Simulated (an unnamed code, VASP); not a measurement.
# One calculation of SnSe2, two programs

```xyz
3
Lattice="1.9123 1.1041 6.3351 -1.9123 1.1041 6.3351 0.0000 -2.2081 6.3351" Properties=species:S:1:pos:R:3 pbc="T T T"
Sn    0.0000    0.0000    0.0000
Se    0.0000    0.0000    4.7619
Se    0.0000    0.0000   14.2434
```

Alike in both runs: task single point; functional r2SCAN; k mesh 6 × 6 × 6; occupations gaussian, width 0.5 eV; no spin polarisation.

|  | VASP | unnamed code |
| --- | --- | --- |
| version | VASP 6.6.1 | unnamed code |
| potentials or method | VASP PAW PBE potentials, release 64 (Sn_d, Se) | plane waves |
| plane-wave cutoff (eV) | 550 | 500 |
| valence electrons in the cell | 26 | 46 |

VASP gave:

```
pressure (GPa)                                                : 1.1
traceless stress, the component that is largest in VASP (GPa) : -0.07
rms of the force components (eV/Å)                            : 0.013
```

Task: What did the unnamed code give for the same quantities?

Result: Pressure (GPa): 1.0; traceless stress, the component that is largest in VASP (GPa): -0.07; rms of the force components (eV/Å): 0.007.

VASP's potentials were made for PBE, not for r2SCAN. Atom by atom the forces differ by 0.006 eV/Å (rms over components). VASP's potentials hold 26 valence electrons a cell and the unnamed code's 46, so a difference there can come from the potentials and not from the codes.

Run times:

- unnamed code: 4.7 s of wall time on 4 threads of an Arm Neoverse N1, started by `dft run input.yaml --threads 4 --pin off --max-ram 3686MiB --backend cpu --events-out ev --progress --plain --runs-dir out`.

Each time is that of a single run on a shared host, so it is rough. A time includes anything else that the run computed. The unnamed code was a development build. These times show the scale of the cost.
